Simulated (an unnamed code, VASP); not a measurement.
## Two plane-wave programs on Si5C

```xyz
6
Lattice="4.4446 0.0000 0.0000 -2.2223 3.8492 0.0000 0.0000 0.0000 4.5237" Properties=species:S:1:pos:R:3 pbc="T T T"
Si    2.9947    0.0000    0.0000
Si    0.7249    1.2556    0.0000
Si   -1.4974    2.5935    0.0000
Si    2.2223    1.2831    2.2619
Si    0.0000    2.5661    2.2619
C     0.0000    0.0000    2.2619
```

Alike in both runs: functional PBE; k mesh 12 × 12 × 10; occupations gaussian, width 0.1 eV; no spin polarisation.

The unnamed code relaxed the structure, and its values are those at the end. VASP's run is a single point on that final structure, the one shown.

|  | VASP | unnamed code |
| --- | --- | --- |
| version | VASP 6.6.1 | unnamed code |
| potentials or method | VASP PAW PBE potentials, release 64 (Si, C) | scalar-relativistic, plane waves, PAW |
| plane-wave cutoff (eV) | 520 | 420 |
| valence electrons in the cell | 24 | 24 |

|  | VASP | unnamed code | unnamed code less VASP |
| --- | --- | --- | --- |
| gap on the k mesh at the Fermi level (eV) | none | none | - |
| pressure (GPa) | 0.0 | 0.0 | +0.04 |

A gap of «none» marks a metal or a gap that the smearing closes.

Time and hardware:

- unnamed code: 6.9 min of wall time on 1 thread of an Intel Xeon at 2.5 GHz (Skylake/Cascade Lake), started by `dft run input.yaml --threads 1 --pin off --max-ram 2560MiB --backend cpu --events-out ev --progress --plain --runs-dir out`.

Each time is that of a single run on a shared host, so it is rough. The unnamed code's time covers its whole relaxation, of 13 steps. The unnamed code was a development build.
